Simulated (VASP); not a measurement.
Write the native input for VASP 6.6.1 that does the following.

| Quantity | Value |
| --- | --- |
| Task | single point |
| Functional | PBEsol |
| Potentials or basis | VASP PAW PBE potentials, release 64 (W_sv, S) |
| Cutoff | 500 eV |
| k mesh | 10 × 10 × 2 |
| Occupations | methfessel-paxton, width 0.1 eV |
| Spin | no spin polarisation |
| Dipole correction | no |
| Further INCAR settings | ALGO = Normal; EDIFF = 1e-06; NBANDS = 20 |

The structure of WS2 lies in POSCAR:

```
WS2
1.0
    3.1835160000      0.0000000000      0.0000000000
   -1.5917580000      2.7570060000      0.0000000000
    0.0000000000      0.0000000000     16.9505780000
W S
1 2
Direct
    0.3333333333      0.6666666667      0.0000000000
    0.6666666667      0.3333333333      0.9079990000
    0.6666666667      0.3333333333      0.0920010000
```

The input as run:

INCAR

```
PREC = Accurate
ENCUT = 500
EDIFF = 1E-6
ISMEAR = 1
SIGMA = 0.1
LREAL = False
LASPH = True
NELM = 120
ALGO = Normal
ISIF = 2
LWAVE = False
LCHARG = False
GGA = PS
NBANDS = 20
GGA_COMPAT = False
```

KPOINTS

```
Automatic mesh
0
Gamma
  10 10 2
```

Potentials or basis: VASP PAW PBE potentials, release 64 (W_sv, S).

Command:

```bash
$ cat potpaw_PBE.64/W_sv/POTCAR potpaw_PBE.64/S/POTCAR > POTCAR
$ mpirun -np 1 vasp_std > vasp.out
```

It gave:

```yaml
Largest_force: 0.110 eV/Å
Band_gap_on_the_k_mesh: 1.99 eV (least direct gap 2.15 eV)
```

Caveat: there is no dipole correction, which matters where the two faces differ; the PAW data sets were made with another functional, which shifts forces and pressure a little; spin-orbit coupling is left out, which moves the levels of the heavy elements.

Run time: 73 s on 1 thread of Intel Xeon 8481C (shared host), peak memory 0.28 GiB.
